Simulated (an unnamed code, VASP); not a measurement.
## One calculation of B2As, two programs

The input INCAR:

```
SYSTEM = B2As
PREC = Accurate
ENCUT = 600
EDIFF = 1E-6
ISMEAR = 0
SIGMA = 0.1
LREAL = .False.
LASPH = .True.
NELM = 60
ALGO = Normal
ISIF = 3
LWAVE = .False.
LCHARG = .False.
GGA = PE
IBRION = 2
NSW = 90
EDIFFG = -0.04
```

KPOINTS

```
regular mesh
0
Gamma
  6 6 6
  0 0 0
```

File POSCAR:

```
B2As
1.0
    2.6159744300     -1.4740219300      0.0000000000
    2.6159744300      1.4740219300      0.0000000000
   -0.1084369300      0.0000000000      3.6473196700
B As
2 1
Direct
    0.3176870000      0.3176870000      0.6840320200
    0.6823130000      0.6823130000      0.3159679800
    0.0000000000      0.0000000000      0.0000000000
```

Input for the unnamed code:

```yaml
crystal:
  lattice:
    - [2.61597443, -1.47402193, 0.0]
    - [2.61597443, 1.47402193, 0.0]
    - [-0.10843693, 0.0, 3.64731967]
  atoms:
    - { symbol: B, position: [0.317687, 0.317687, 0.68403202] }
    - { symbol: B, position: [0.682313, 0.682313, 0.31596798] }
    - { symbol: As, position: [0.0, 0.0, 0.0] }
basis:
  ecutwfc: 420
kpoints:
  mp_grid: { grid: [6, 6, 6] }
hamiltonian:
  xc: pbe
scf:
  occupations: { method: gaussian, width: 0.1 }
  lower_state_search: "off"
output:
  forces: true
  stress: true
  eigenvalues: true
relax:
  adjacent_minimum: "off"
  f_tol: 0.04
  max_steps: 70
  cell: { stress_tol: 0.4 }
```

Alike in both runs: task relaxation of cell and atoms; functional PBE; k mesh 6 × 6 × 6; occupations gaussian, width 0.1 eV; no spin polarisation.

|  | VASP | unnamed code |
| --- | --- | --- |
| version | VASP 6.6.1 | unnamed code |
| potentials or method | VASP PAW PBE potentials, release 64 (B, As), cutoff 600 eV | scalar-relativistic, plane waves, PAW |
| valence electrons in the cell | 11 | 21 |

The unnamed code gave:

- gap on the k mesh at the Fermi level, each at its own relaxed structure (eV): none
- relaxed volume (Å³/atom): 12.10
- relaxed cell length with the largest relative difference (Å): 3.408

Problem. Estimate VASP's values.

Solution. gap on the k mesh at the Fermi level, each at its own relaxed structure (eV): none; relaxed volume (Å³/atom): 12.13; relaxed cell length with the largest relative difference (Å): 3.414.

A gap of «none» marks a metal or a gap that the smearing closes. VASP's potentials hold 11 valence electrons a cell and the unnamed code's 21, so a difference there can come from the potentials and not from the codes.

The k mesh is coarse, so the values compare programs but aren't converged. Noted on VASP's run: the volume moved by over 15 %.

Time and hardware:

|  | unnamed code | VASP |
| --- | --- | --- |
| wall time | 33 s | not given |
| run on | 1 thread | 1 core |
| processor | Arm Neoverse V2 | Intel Xeon 8259CL |
| launch command | `dft run input.yaml --threads 1 --pin off --max-ram 2560MiB --backend cpu --events-out ev --progress --plain --runs-dir out` | `mpirun -np 1 vasp_std > vasp.out` |

Each run was timed once on a shared host, so it is rough. The unnamed code's time covers its whole relaxation, of 18 steps. The unnamed code was a development build. These times show the scale of the cost.
